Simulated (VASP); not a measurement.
Write the native input for VASP 6.6.1 that does the following.

| Property | Result |
| --- | --- |
| Task | single point |
| Functional | PBEsol |
| Dispersion | D3(BJ) |
| Potentials or basis | VASP PAW PBE potentials, release 64 (Na_pv, H, F) |
| Cutoff | 520 eV |
| k mesh | 9 × 9 × 9 |
| Occupations | gaussian, width 0.05 eV |
| Spin | no spin polarisation |
| Dipole correction | no |
| Further INCAR settings | ALGO = Normal; EDIFF = 1e-07; NBANDS = 19 |

The structure of NaHF2 lies in POSCAR:

```
NaHF2
1.0
    1.7138837399      0.9895112386      4.8981333333
   -1.7138837399      0.9895112386      4.8981333333
    0.0000000000     -1.9790224772      4.8981333333
Na H F
1 1 2
Direct
    0.0000000000      0.0000000000      0.0000000000
    0.5000000000      0.5000000000      0.5000000000
    0.4168825606      0.4168825606      0.4168825606
    0.5831174394      0.5831174394      0.5831174394
```

The input as run:

INCAR

```
ALGO = Normal
EDIFF = 1E-7
ENCUT = 520
GGA = PS
ISIF = 2
ISMEAR = 0
IVDW = 12
LASPH = T
LCHARG = F
LREAL = F
LWAVE = F
NBANDS = 19
NELM = 100
PREC = Accurate
SIGMA = 0.05
```

KPOINTS

```
k-points
0
Gamma
  9 9 9
```

Potentials or basis: VASP PAW PBE potentials, release 64 (Na_pv, H, F).

Launch:

```sh
$ cat potpaw_PBE.64/Na_pv/POTCAR potpaw_PBE.64/H/POTCAR potpaw_PBE.64/F/POTCAR > POTCAR
$ mpirun -np 1 vasp_std > vasp.out
```

Results of the run:

- Pressure: -5.9 GPa
- Largest force: 1.429 eV/Å
- Band gap on the k mesh: 6.60 eV (least direct gap 6.77 eV)
- Dispersion energy per atom: -0.067 eV

Caveat: the stress differs along the axes, from -15 to -1 GPa; the PAW data sets were made with another functional, which shifts forces and pressure a little.

Wall time 3.4 min on 1 thread of Oxide Virtual Turin-like Processor (shared host), peak memory 0.24 GiB.
